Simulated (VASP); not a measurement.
Cu3Mo2, 5 atoms in the cell. It takes space group P-3m1 (No. 164, trigonal). Conventional cell: a = 4.184 Å, b = 4.184 Å, c = 5.248 Å, α = 90.00°, β = 90.00°, γ = 120.00°. Within 3.4 Å of Cu (site symmetry 3m) lie 5 Mo at 2.57 to 2.77 Å and 6 Cu at 2.70 to 3.15 Å. Cu (site symmetry -3m) has 6 Mo at 2.50 Å and 6 Cu at 3.15 Å within 3.3 Å. Within 3.3 Å of Mo (site symmetry 3m) lie 8 Cu at 2.50 to 2.77 Å and 3 Mo at 2.75 Å. The cell was generated, and may not be a known phase.

```yaml
Program: VASP 6.6.1
Task: single point
Functional: PBE
Potentials_or_basis: VASP PAW PBE potentials, release 64 (Cu, Mo_sv)
Cutoff: 600 eV
k_mesh: 5 × 5 × 3
Occupations: gaussian, width 0.2 eV
Spin: no spin polarisation
Dipole_correction: no
Further_INCAR_settings: ALGO = Normal; EDIFF = 1e-06; NBANDS = 38
```

Potentials or basis: VASP PAW PBE potentials, release 64 (Cu, Mo_sv).

Launch:

```bash
$ cat potpaw_PBE.64/Cu/POTCAR potpaw_PBE.64/Mo_sv/POTCAR > POTCAR
$ mpirun -np 1 vasp_std > vasp.out
```

Hardware: 1 thread of Intel Xeon 8481C (shared host).

How long does it take, and how much memory?

Wall time 45 s on 1 thread of Intel Xeon 8481C (shared host), peak memory 0.23 GiB. Counts: scf iterations 18, k points 12.
